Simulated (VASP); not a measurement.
# AlAs (Cm) in VASP: notebook

The runs below take AlAs through single point, with r2SCAN.

All numbers are computed with VASP 6.6.1; they aren't measurements. Logs are shortened: lines on timing, memory, paths and dates and some standing lists are left out, and cuts for length are marked.

## 1. The cell of the first run

It takes space group Cm (No. 8, monoclinic). The conventional cell has a = 6.933 Å, b = 4.003 Å, c = 4.003 Å, α = 90.00°, β = 125.26°, γ = 90.00°. Al (site symmetry m) has 4 As at 2.43 to 2.47 Å within 3.2 Å. As (site symmetry m) has 4 Al at 2.43 to 2.47 Å within 3.2 Å.

## 2. Single point, r2SCAN

Contents of POSCAR:

```
AlAs
1.0
    0.0000000000      2.8304000000      2.8304000000
    2.8304000000      0.0000000000      2.8304000000
    2.8304000000      2.8304000000      0.0000000000
Al As
1 1
Direct
    0.0000000000      0.0000000000      0.0000000000
    0.2500000000      0.2550000000      0.2500000000
```

Contents of INCAR.step1:

```
SYSTEM = AlAs
PREC     = Accurate       ! precision mode
ENCUT    = 550            ! plane-wave cutoff, eV
ISMEAR   = -1             ! smearing method
SIGMA    = 0.15           ! smearing width, eV
LREAL    = .False.        ! projectors in reciprocal space
LASPH    = .True.         ! aspherical terms in the spheres
NELM     = 120            ! most SCF steps
NBANDS   = 11             ! bands
GGA      = PE             ! functional
ALGO     = Normal         ! electronic algorithm
EDIFF    = 1E-5           ! SCF threshold, eV
LWAVE    = .True.         ! write WAVECAR
LCHARG   = .False.        ! write CHGCAR
GGA_COMPAT= .False.
```

Contents of INCAR.step2:

```
SYSTEM = AlAs
PREC     = Accurate       ! precision mode
ENCUT    = 550            ! plane-wave cutoff, eV
EDIFF    = 1E-6           ! SCF threshold, eV
ISMEAR   = -1             ! smearing method
SIGMA    = 0.15           ! smearing width, eV
LREAL    = .False.        ! projectors in reciprocal space
LASPH    = .True.         ! aspherical terms in the spheres
NELM     = 120            ! most SCF steps
ALGO     = Normal         ! electronic algorithm
ISIF     = 2              ! what is computed and relaxed
LWAVE    = .False.        ! write WAVECAR
LCHARG   = .False.        ! write CHGCAR
METAGGA  = R2SCAN         ! meta-GGA
LMIXTAU  = .True.       
NBANDS   = 11             ! bands
ISTART   = 1            
GGA_COMPAT= .False.
```

Contents of KPOINTS:

```
Automatic mesh
0
Gamma
  4 4 4
  0.5 0.5 0.5
```

Potentials or basis: VASP PAW PBE potentials, release 64 (Al, As).

Started as:

```bash
> cat potpaw_PBE.64/Al/POTCAR potpaw_PBE.64/As/POTCAR > POTCAR
> cp INCAR.step1 INCAR
> mpirun -np 1 vasp_std > vasp.out
> cp INCAR.step2 INCAR
> mpirun -np 1 vasp_std > vasp.out
```

OUTCAR:

```text
SYSTEM = AlAs
   PREC = Accurate
   ENCUT = 550
   EDIFF = 1E-6
   ISMEAR = -1
   LREAL = .False.
   LASPH = .True.
   NELM = 120
   ISIF = 2
   METAGGA = R2SCAN
   ISTART = 1

 ion  position               nearest neighbor table
   1  0.000  0.000  0.000-   2 2.43   2 2.45   2 2.45   2 2.47
   2  0.250  0.255  0.250-   1 2.43   1 2.45   1 2.45   1 2.47

  LATTYP: Found a face centered cubic cell.
 ALAT       =     5.6608000000

  Lattice vectors:

 A1 = (   0.0000000000,   2.8304000000,   2.8304000000)
 A2 = (   2.8304000000,   0.0000000000,   2.8304000000)
 A3 = (   2.8304000000,   2.8304000000,   0.0000000000)

Analysis of symmetry for initial positions (statically):
=====================================================================
 Subroutine PRICEL returns:
 Original cell was already a primitive cell.

 Routine SETGRP: Setting up the symmetry group for a
 face centered cubic supercell.

 Subroutine GETGRP returns: Found  2 space group operations
 (whereof  2 operations were pure point group operations)
 out of a pool of 48 trial point group operations.

The static configuration has the point symmetry C_1h.

Analysis of symmetry for dynamics (positions and initial velocities):
=====================================================================
 Subroutine PRICEL returns:
 Original cell was already a primitive cell.

 Routine SETGRP: Setting up the symmetry group for a
 face centered cubic supercell.

 Subroutine GETGRP returns: Found  2 space group operations
 (whereof  2 operations were pure point group operations)
 out of a pool of 48 trial point group operations.

The dynamic configuration has the point symmetry C_1h.

 Subroutine INISYM returns: Found  2 space group operations
 (whereof  2 operations are pure point group operations),
 and found     1 'primitive' translations

----------------------------------------------------------------------------------------

                                     Primitive cell

  volume of cell :      45.3496

  direct lattice vectors                    reciprocal lattice vectors
     0.000000000  2.830400000  2.830400000    -0.176653477  0.176653477  0.176653477
     2.830400000  0.000000000  2.830400000     0.176653477 -0.176653477  0.176653477
     2.830400000  2.830400000  0.000000000     0.176653477  0.176653477 -0.176653477

  length of vectors
     4.002790067  4.002790067  4.002790067     0.305972797  0.305972797  0.305972797
[... 87 lines left out ...]
   ISIF   =      2    stress and relaxation
   ISYM   =      2    0-nonsym 1-usesym 2-fastsym
   POTIM  = 0.5000    time-step for ionic-motion
   TEBEG  =    0.0;   TEEND  =   0.0 temperature during run
   PSTRESS=    0.0 pullay stress
   NELECT =       8.0000    total number of electrons
   NUPDOWN=      -1.0000    fix difference up-down
   EMIN   =  10.00;   EMAX   =-10.00  energy-range for DOS
   EFERMI =   0.00;   METHOD = LEGACY
   ISMEAR =    -1;   SIGMA  =   0.15  broadening in eV -4-tet -1-fermi 0-gaus
   EFERMI_NEDOS =   21; number of points for ismear=-14 and -15
   IALGO  =     38    algorithm
   IMIX   =      4    mixing-type and parameters
     AMIX     =   0.40;   BMIX     =  1.00
     AMIX_MAG =   1.60;   BMIX_MAG =  1.00
  volume/ion in A,a.u.               =      22.67       153.02
  Fermi-wavevector in a.u.,A,eV,Ry     =   0.918150  1.735052 11.469706  0.843000
  Thomas-Fermi vector in A             =   2.043199
   LORBIT       =      0    0 simple, 1 ext, 2 COOP (PROOUT), +10 PAW based schemes
   METAGGA = R2SCAN    functional components
   LHFCALC =     F    Hartree Fock is set to
   AEXX    =    0.0000 exact exchange contribution
   IVDW    =     0    specifies the selected vdW correction
   LEPSILON=     F    determine dielectric tensor
   LRPA    =     F    only Hartree local field effects (RPA)
 non-spin polarized calculation
  energy-cutoff  :      550.00
  volume of cell :       45.35
 maximum number of plane-waves:      1338
   NGX = 15   NGY = 15   NGZ = 15

 number of electron       8.0000000 magnetization

 Free energy of the ion-electron system (eV)
  ---------------------------------------------------
  ext. energy  EPLUGINS =         0.00000000
  ---------------------------------------------------
  free energy    TOTEN  =       -22.69297302 eV

  energy without entropy =      -22.69281843  energy(sigma->0) =      -22.69289572

 E-fermi :   4.6927     XC(G=0):  -9.4491

 val. band max:        3.5518333572   @ k =   0.0000   0.1250   0.0000
 cond. band min:       5.8954957664   @ k =  -0.3750  -0.3750   0.1250
 fundamental gap:      2.3436624091
 Fermi energy:         4.6927152379

 k-point     1 :       0.1250    0.1250    0.1250
  band No.  band energies     occupation
      1      -8.4952      2.00000
      2       2.3191      2.00000
      3       3.4498      1.99950
      4       3.5039      1.99928
      5       7.0260      0.00000
      6       8.6558      0.00000
      7       8.6895      0.00000
      8       8.8478      0.00000
      9      12.6104      0.00000
     10      12.6136      0.00000
     11      14.1283      0.00000
[... 309 lines left out ...]
 k-point    24 :       0.0000    0.1250    0.2500
  band No.  band energies     occupation
      1      -8.0890      2.00000
      2       0.8014      2.00000
      3       2.7618      1.99999
      4       2.8005      1.99999
      5       7.4738      0.00000
      6       8.3421      0.00000
      7       9.7759      0.00000
      8       9.8348      0.00000
      9      11.8328      0.00000
     10      13.5826      0.00000
     11      15.1708      0.00000

 [... further k-points ...]

------------------------ aborting loop because EDIFF is reached ----------------------------------------

  FORCE on cell =-STRESS in cart. coord.  units (eV):
  Direction    XX          YY          ZZ          XY          YZ          ZX
  --------------------------------------------------------------------------------------
  -------------------------------------------------------------------------------------
  Total        0.1901033      0.1926233      0.1901033     -0.1119801     -0.1119801      0.0040157
  in kB        6.7162501      6.8052810      6.7162501     -3.9561965     -3.9561968      0.1418725
  external PRESSURE =       6.7459271 kB  Pullay stress =       0.0000000 kB

 VOLUME and BASIS-vectors are now :
 -----------------------------------------------------------------------------
  energy-cutoff  :      550.00
  volume of cell :       45.35
      direct lattice vectors                 reciprocal lattice vectors
     0.000000000  2.830400000  2.830400000    -0.176653477  0.176653477  0.176653477
     2.830400000  0.000000000  2.830400000     0.176653477 -0.176653477  0.176653477
     2.830400000  2.830400000  0.000000000     0.176653477  0.176653477 -0.176653477

 POSITION                                       TOTAL-FORCE (eV/Angst)
 -----------------------------------------------------------------------------------
      0.00000      0.00000      0.00000         0.135208     -0.005543      0.135208
      1.42935      1.41520      1.42935        -0.135208      0.005543     -0.135208
 -----------------------------------------------------------------------------------
    total drift:                               -0.000807      0.000081     -0.000807

  FREE ENERGIE OF THE ION-ELECTRON SYSTEM (eV)
  ---------------------------------------------------
  free  energy   TOTEN  =       -22.6929730183 eV

  energy  without entropy=      -22.6928184264  energy(sigma->0) =      -22.69289572
```

OUTCAR.step1:

```text
SYSTEM = AlAs
   PREC = Accurate
   ENCUT = 550
   ISMEAR = -1
   LREAL = .False.
   LASPH = .True.
[... 556 lines left out ...]
      0.00000      0.00000      0.00000         0.134645     -0.005529      0.134645
      1.42935      1.41520      1.42935        -0.134645      0.005529     -0.134645
 -----------------------------------------------------------------------------------
    total drift:                               -0.000016     -0.000003     -0.000016

  FREE ENERGIE OF THE ION-ELECTRON SYSTEM (eV)
  ---------------------------------------------------
  free  energy   TOTEN  =        -9.3718885044 eV

  energy  without entropy=       -9.3714155472  energy(sigma->0) =       -9.37165203
```

Run time: 75 s. Hardware: 1 thread of Intel Xeon Platinum 8375C at 2.90GHz (Ice Lake), shared host; peak memory 0.2 GiB.

Results:

| Item | Value |
| --- | --- |
| Free energy | -22.6930 eV |
| Pressure | 0.7 GPa |
| Largest force | 0.191 eV/Å |
| Band gap on the k mesh | 2.34 eV (least direct gap 3.49 eV) |

Forces in eV/Å, atoms in the order of the input:
```
Al   0.135 -0.006  0.135
As  -0.135  0.006 -0.135
```

Stress tensor (GPa, compression positive):
```
 0.67 -0.40  0.01
-0.40  0.68 -0.40
 0.01 -0.40  0.67
```

Levels at points of the mesh, in eV from the valence-band top:
```csv
k point,band 2,band 3,band 4,band 5,band 6,band 7
"(0.12, 0.12, 0.12)",-1.23,-0.10,-0.05,3.47,5.10,5.14
```

Caveat: the PAW data sets were made with another functional, which shifts forces and pressure a little; a shifted mesh leaves out Γ, where band edges can lie. r2SCAN opens gaps a little over a GGA but as a rule still falls short of measured ones.

## 3. Single point, r2SCAN

Edit POSCAR of step 2 so:

```diff
@@ -9,2 +9,2 @@
     0.0000000000      0.0000000000      0.0000000000
-    0.2500000000      0.2550000000      0.2500000000
+    0.2500000000      0.2600000000      0.2500000000
```

Contents of INCAR.step1:

```
PREC     = Accurate       # precision mode
ENCUT    = 550            # plane-wave cutoff, eV
ISMEAR   = -1             # smearing method
SIGMA    = 0.15           # smearing width, eV
LREAL    = False          # projectors in reciprocal space
LASPH    = True           # aspherical terms in the spheres
NELM     = 120            # most SCF steps
NBANDS   = 11             # bands
GGA      = PE             # functional
ALGO     = Normal         # electronic algorithm
EDIFF    = 1E-5           # SCF threshold, eV
LWAVE    = True           # write WAVECAR
LCHARG   = False          # write CHGCAR
GGA_COMPAT= False
```

Contents of INCAR.step2:

```
PREC     = Accurate       # precision mode
ENCUT    = 550            # plane-wave cutoff, eV
EDIFF    = 1E-6           # SCF threshold, eV
ISMEAR   = -1             # smearing method
SIGMA    = 0.15           # smearing width, eV
LREAL    = False          # projectors in reciprocal space
LASPH    = True           # aspherical terms in the spheres
NELM     = 120            # most SCF steps
ALGO     = Normal         # electronic algorithm
ISIF     = 2              # what is computed and relaxed
LWAVE    = False          # write WAVECAR
LCHARG   = False          # write CHGCAR
METAGGA  = R2SCAN         # meta-GGA
LMIXTAU  = True         
NBANDS   = 11             # bands
ISTART   = 1            
GGA_COMPAT= False
```

KPOINTS is that of step 2.

Potentials or basis: VASP PAW PBE potentials, release 64 (Al, As).

Started as:

```bash
> cat potpaw_PBE.64/Al/POTCAR potpaw_PBE.64/As/POTCAR > POTCAR
> cp INCAR.step1 INCAR
> mpirun -np 1 vasp_std > vasp.out
> cp INCAR.step2 INCAR
> mpirun -np 1 vasp_std > vasp.out
```

It took 71 s on 1 thread of Intel Xeon Platinum 8375C at 2.90GHz (Ice Lake), shared host; peak memory 0.2 GiB.

The run converged. Its results:

```yaml
Free_energy: -22.6872 eV
Pressure: 0.7 GPa
Largest_force: 0.383 eV/Å
Band_gap_on_the_k_mesh: 2.27 eV (least direct gap 3.44 eV)
```

Forces in eV/Å, atoms in the order of the input:
```
Al   0.271 -0.022  0.271
As  -0.271  0.022 -0.271
```

Stress tensor (GPa, compression positive):
```
 0.70 -0.79  0.06
-0.79  0.73 -0.79
 0.06 -0.79  0.70
```

Levels at points of the mesh, in eV from the valence-band top:
```csv
k point,band 2,band 3,band 4,band 5,band 6,band 7
"(0.12, 0.12, 0.12)",-1.24,-0.20,-0.10,3.41,5.04,5.11
```

Caveat: the PAW data sets were made with another functional, which shifts forces and pressure a little; a shifted mesh leaves out Γ, where band edges can lie.

## 4. Single point, r2SCAN

Edit POSCAR of step 3 so:

```diff
@@ -9,2 +9,2 @@
     0.0000000000      0.0000000000      0.0000000000
-    0.2500000000      0.2600000000      0.2500000000
+    0.2500000000      0.2650000000      0.2500000000
```

Contents of INCAR.step1:

```
SYSTEM = AlAs
  ALGO = Normal
  EDIFF = 1E-5
  ENCUT = 550
  GGA = PE
  GGA_COMPAT = .FALSE.
  ISMEAR = -1
  LASPH = .TRUE.
  LCHARG = .FALSE.
  LREAL = .FALSE.
  LWAVE = .TRUE.
  NBANDS = 11
  NELM = 120
  PREC = Accurate
  SIGMA = 0.15
```

Contents of INCAR.step2:

```
SYSTEM = AlAs
  ALGO = Normal
  EDIFF = 1E-6
  ENCUT = 550
  GGA_COMPAT = .FALSE.
  ISIF = 2
  ISMEAR = -1
  ISTART = 1
  LASPH = .TRUE.
  LCHARG = .FALSE.
  LMIXTAU = .TRUE.
  LREAL = .FALSE.
  LWAVE = .FALSE.
  METAGGA = R2SCAN
  NBANDS = 11
  NELM = 120
  PREC = Accurate
  SIGMA = 0.15
```

KPOINTS is that of step 3.

Started as:

```bash
> cat potpaw_PBE.64/Al/POTCAR potpaw_PBE.64/As/POTCAR > POTCAR
> cp INCAR.step1 INCAR
> mpirun -np 1 vasp_std > vasp.out
> cp INCAR.step2 INCAR
> mpirun -np 1 vasp_std > vasp.out
```

Run time: 76 s. Hardware: 1 thread of Intel Xeon Platinum 8375C at 2.90GHz (Ice Lake), shared host; peak memory 0.2 GiB.

It converged, with:

* Free energy: -22.6776 eV
* Pressure: 0.8 GPa
* Largest force: 0.577 eV/Å
* Band gap on the k mesh: 2.20 eV (least direct gap 3.39 eV)

Forces on the atoms (eV/Å):
```
Al   0.406 -0.050  0.406
As  -0.406  0.050 -0.406
```

Stress tensor (GPa, compression positive):
```
 0.74 -1.19  0.13
-1.19  0.82 -1.19
 0.13 -1.19  0.74
```

Levels at points of the mesh, in eV from the valence-band top:
| k point | band 1 | band 2 | band 3 | band 4 | band 5 | band 6 | band 7 | band 8 |
| --- | --- | --- | --- | --- | --- | --- | --- | --- |
| (0.12, 0.12, 0.12) | -12.15 | -1.25 | -0.30 | -0.14 | 3.35 | 4.97 | 5.07 | 5.21 |

Caveat: the PAW data sets were made with another functional, which shifts forces and pressure a little; a shifted mesh leaves out Γ, where band edges can lie. A k mesh can miss the band edges.

## 5. Single point, r2SCAN

Edit POSCAR of step 4 so:

```diff
@@ -9,2 +9,2 @@
     0.0000000000      0.0000000000      0.0000000000
-    0.2500000000      0.2650000000      0.2500000000
+    0.2500000000      0.2700000000      0.2500000000
```

Contents of INCAR.step1:

```
SYSTEM = AlAs
PREC = Accurate ; ENCUT = 550
ISMEAR = -1 ; SIGMA = 0.15
LREAL = .FALSE. ; LASPH = .TRUE.
NELM = 120 ; NBANDS = 11
GGA = PE ; ALGO = Normal
EDIFF = 1E-5 ; LWAVE = .TRUE.
LCHARG = .FALSE. ; GGA_COMPAT = .FALSE.
```

Contents of INCAR.step2:

```
SYSTEM = AlAs
PREC = Accurate ; ENCUT = 550
EDIFF = 1E-6 ; ISMEAR = -1
SIGMA = 0.15 ; LREAL = .FALSE.
LASPH = .TRUE. ; NELM = 120
ALGO = Normal ; ISIF = 2
LWAVE = .FALSE. ; LCHARG = .FALSE.
METAGGA = R2SCAN ; LMIXTAU = .TRUE.
NBANDS = 11 ; ISTART = 1
GGA_COMPAT = .FALSE.
```

KPOINTS is that of step 4.

Started as:

```bash
> cat potpaw_PBE.64/Al/POTCAR potpaw_PBE.64/As/POTCAR > POTCAR
> cp INCAR.step1 INCAR
> mpirun -np 1 vasp_std > vasp.out
> cp INCAR.step2 INCAR
> mpirun -np 1 vasp_std > vasp.out
```

Wall time 77 s (1 thread of Intel Xeon Platinum 8375C at 2.90GHz (Ice Lake), shared host); peak memory 0.21 GiB.

Results (log left out):

```
Free energy            : -22.6642 eV
Pressure               : 0.8 GPa
Largest force          : 0.772 eV/Å
Band gap on the k mesh : 2.13 eV (least direct gap 3.34 eV)
```

Forces in eV/Å, atoms in the order of the input:
```
Al   0.542 -0.089  0.542
As  -0.542  0.089 -0.542
```

Stress tensor (GPa, compression positive):
```
 0.80 -1.59  0.23
-1.59  0.94 -1.59
 0.23 -1.59  0.80
```

Levels at points of the mesh, in eV from the valence-band top:
| k point | band 1 | band 2 | band 3 | band 4 | band 5 | band 6 | band 7 | band 8 | band 9 |
| --- | --- | --- | --- | --- | --- | --- | --- | --- | --- |
| (0.12, 0.12, 0.12) | -12.20 | -1.26 | -0.40 | -0.19 | 3.29 | 4.90 | 5.03 | 5.18 | 8.94 |

Caveat: the PAW data sets were made with another functional, which shifts forces and pressure a little; a shifted mesh leaves out Γ, where band edges can lie.

## 6. Summary

| cell | gap on the mesh (eV) | pressure (GPa) | largest force (eV/Å) |
| --- | --- | --- | --- |
| as given, atomic positions A | 2.34 | 0.7 | 0.19 |
| as given, atomic positions B | 2.27 | 0.7 | 0.38 |
| as given, atomic positions C | 2.20 | 0.8 | 0.58 |
| as given, atomic positions D | 2.13 | 0.8 | 0.77 |

Alike in all rows: task single point; level r2SCAN; potentials or basis VASP PAW PBE potentials, release 64 (Al, As); no spin polarisation; k mesh 4 × 4 × 4, shifted; cutoff (eV) 550; smearing fermi-dirac 0.15 eV.

Caveats: the PAW data sets were made with another functional, which shifts forces and pressure a little; a shifted mesh leaves out Γ, where band edges can lie.

Absolute energies hang on the potentials; compare differences alone.
